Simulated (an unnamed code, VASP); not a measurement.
## Two plane-wave programs on AlGa3As4

```
Al Ga As
1.0
     5.61037    0.00000    0.00000
     0.00000    5.61037    0.00000
     0.00000    0.00000    5.61037
Al Ga As
1 3 4
Direct
  0.00000 0.00000 0.00000
  0.50000 0.50000 0.00000
  0.50000 0.00000 0.50000
  0.00000 0.50000 0.50000
  0.74980 0.74980 0.25020
  0.74980 0.25020 0.74980
  0.25020 0.74980 0.74980
  0.25020 0.25020 0.25020
```

Alike in both runs: task electric field gradients; functional LDA; k mesh 6 × 6 × 6; no spin polarisation.

```csv
,VASP,unnamed code
version,VASP 6.6.1,unnamed code
potentials or method,"VASP PAW LDA potentials, release 64 (Al, Ga_d, As)","scalar-relativistic, plane waves, PAW"
plane-wave cutoff (eV),520,420
occupations,"gaussian, width 0.01 eV",fixed
valence electrons in the cell,62,102
```

```csv
,VASP,unnamed code,unnamed code less VASP
gap on the k mesh at the Fermi level (eV),0.85,0.81,-0.042
least direct gap on the mesh (eV),0.85,0.81,-0.042
pressure (GPa),0.3,0.0,-0.33
size of Vzz on the site where it differs most (V/Å²),48.6,49.9,+1.25
```

LDA's correlation is that of Perdew and Zunger in VASP and of Perdew and Wang (1992) in the unnamed code. VASP's potentials hold 62 valence electrons a cell and the unnamed code's 102, so a difference there can come from the potentials and not from the codes.

Run times:

- unnamed code: 25 s of wall time on 4 threads of an Arm Neoverse V1, started by `dft run input.yaml --threads 4 --pin off --max-ram 12288MiB --backend cpu --events-out ev --progress --plain --runs-dir out`.

Each run was timed once on a host shared with other jobs, which can slow it. A time includes anything else that the run computed. The unnamed code was a development build.
